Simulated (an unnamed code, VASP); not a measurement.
## In2SbN in VASP and in the unnamed code

Contents of INCAR:

```
PREC = Accurate ; ENCUT = 600
EDIFF = 1E-6 ; ISMEAR = -1
SIGMA = 0.02 ; LREAL = F
LASPH = T ; NELM = 120
ALGO = Normal ; ISIF = 2
LWAVE = F ; LCHARG = T
GGA = PE ; LELF = T
LVHAR = T ; NBANDS = 46
GGA_COMPAT = F
```

Contents of KPOINTS:

```
Automatic mesh
0
Gamma
  6 6 6
```

Contents of POSCAR:

```
In2SbN
1.0
   -2.9230439174      2.9230439174      5.4830915694
    2.9230439174     -2.9230439174      5.4830915694
    2.9230439174      2.9230439174     -5.4830915694
N In Sb
2 4 2
Direct
    0.0000000000      0.0000000000      0.0000000000
    0.2500000000      0.7500000000      0.5000000000
    0.6250000000      0.7157411969      0.5907411969
    0.9657411969      0.3750000000      0.0907411969
    0.1250000000      0.0342588031      0.4092588031
    0.2842588031      0.8750000000     -0.0907411969
    0.5000000000      0.5000000000      0.0000000000
    0.7500000000      0.2500000000      0.5000000000
```

Input for the unnamed code:

```yaml
crystal:
  lattice:
    - [-2.9230439174, 2.9230439174, 5.4830915694]
    - [2.9230439174, -2.9230439174, 5.4830915694]
    - [2.9230439174, 2.9230439174, -5.4830915694]
  atoms:
    - { symbol: "N", position: [0.0, 0.0, 0.0] }
    - { symbol: In, position: [0.625, 0.7157411969, 0.5907411969] }
    - { symbol: "N", position: [0.25, 0.75, 0.5] }
    - { symbol: In, position: [0.9657411969, 0.375, 0.0907411969] }
    - { symbol: Sb, position: [0.5, 0.5, 0.0] }
    - { symbol: In, position: [0.125, 0.0342588031, 0.4092588031] }
    - { symbol: Sb, position: [0.75, 0.25, 0.5] }
    - { symbol: In, position: [0.2842588031, 0.875, -0.0907411969] }
kpoints:
  mp_grid: { grid: [6, 6, 6] }
hamiltonian:
  xc: pbe
scf:
  occupations: { method: fermi_dirac, width: 0.02 }
  n_extra_bands: 6
output:
  forces: true
  stress: true
  eigenvalues: true
```

Alike in both runs: task single point; functional PBE; k mesh 6 × 6 × 6; occupations fermi-dirac, width 0.02 eV; no spin polarisation.

|  | VASP | unnamed code |
| --- | --- | --- |
| version | VASP 6.6.1 | unnamed code |
| potentials or method | VASP PAW PBE potentials, release 64 (N, In_d, Sb) | plane waves, PAW |
| plane-wave cutoff (eV) | 600 | 420 |
| valence electrons in the cell | 72 | 92 |

```tsv
	VASP	unnamed code	unnamed code less VASP
pressure (GPa)	2.2	2.2	-0.05
rms of the force components (eV/Å)	0.001	0.005	+0.0045
```

VASP's potentials hold 72 valence electrons a cell and the unnamed code's 92, so a difference there can come from the potentials and not from the codes.

Neither program's run includes spin-orbit coupling.

How long it took:

- unnamed code: 13 s of wall time on 2 threads of an Arm Neoverse V2, started by `dft run input.yaml --threads 2 --pin off --max-ram 3686MiB --backend cpu --events-out ev --progress --plain --runs-dir out`.

Each run was timed once on a host shared with other jobs, which can slow it. A run may also have computed things that aren't shown. The unnamed code was a development build. These times show the scale of the cost.
